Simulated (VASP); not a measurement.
A run of VASP 6.6.1 is set up as follows.

Contents of INCAR:

```
PREC     = Accurate       # precision mode
ENCUT    = 500            # plane-wave cutoff, eV
EDIFF    = 1E-6           # SCF threshold, eV
ISMEAR   = 0              # smearing method
SIGMA    = 0.01           # smearing width, eV
LREAL    = False          # projectors in reciprocal space
LASPH    = True           # aspherical terms in the spheres
NELM     = 120            # most SCF steps
ALGO     = Normal         # electronic algorithm
ISIF     = 2              # what is computed and relaxed
LWAVE    = False          # write WAVECAR
LCHARG   = False          # write CHGCAR
GGA      = PS             # functional
IVDW     = 13             # dispersion correction
NBANDS   = 36             # bands
GGA_COMPAT= False
```

File KPOINTS:

```
Automatic mesh
0
Gamma
  4 4 2
```

POSCAR

```
HgTe
1.0
    4.7167007886      0.0000000000      0.0000000000
   -2.3583503943      4.0847821237      0.0000000000
    0.0000000000      0.0000000000     10.5603519531
Hg Te
3 3
Direct
    0.3161420000      0.3161420000      0.0000000000
    0.0000000000      0.6838580000      0.6666666667
    0.6838580000      0.0000000000      0.3333333333
    0.4855710000      0.4855710000      0.5000000000
    0.0000000000      0.5144290000      0.1666666667
    0.5144290000      0.0000000000      0.8333333333
```

Potentials or basis: VASP PAW PBE potentials, release 64 (Hg, Te).

Run with:

```bash
$ cat potpaw_PBE.64/Hg/POTCAR potpaw_PBE.64/Te/POTCAR > POTCAR
$ mpirun -np 1 vasp_std > vasp.out
```

Question: What does it give for the band gap on the k mesh?

Answer: 0.53 eV (least direct gap 0.70 eV).

Question: Predict the dispersion energy per atom.

Answer: -0.226 eV.

Question: Estimate the pressure.

Answer: -3.8 GPa.

Stress tensor (GPa, compression positive):
```
-3.58  0.00  0.00
 0.00 -3.58  0.00
 0.00  0.00 -4.37
```

Caveat: the cell stands under tension; the PAW data sets were made with another functional, which shifts forces and pressure a little; spin-orbit coupling is left out, which moves the levels of the heavy elements. A k mesh can miss the band edges.

The PBEsol+D4 single point behind this (6 atoms in its input) needed 37 s on one MPI rank of Intel Xeon 8481C. The host was shared with other jobs.
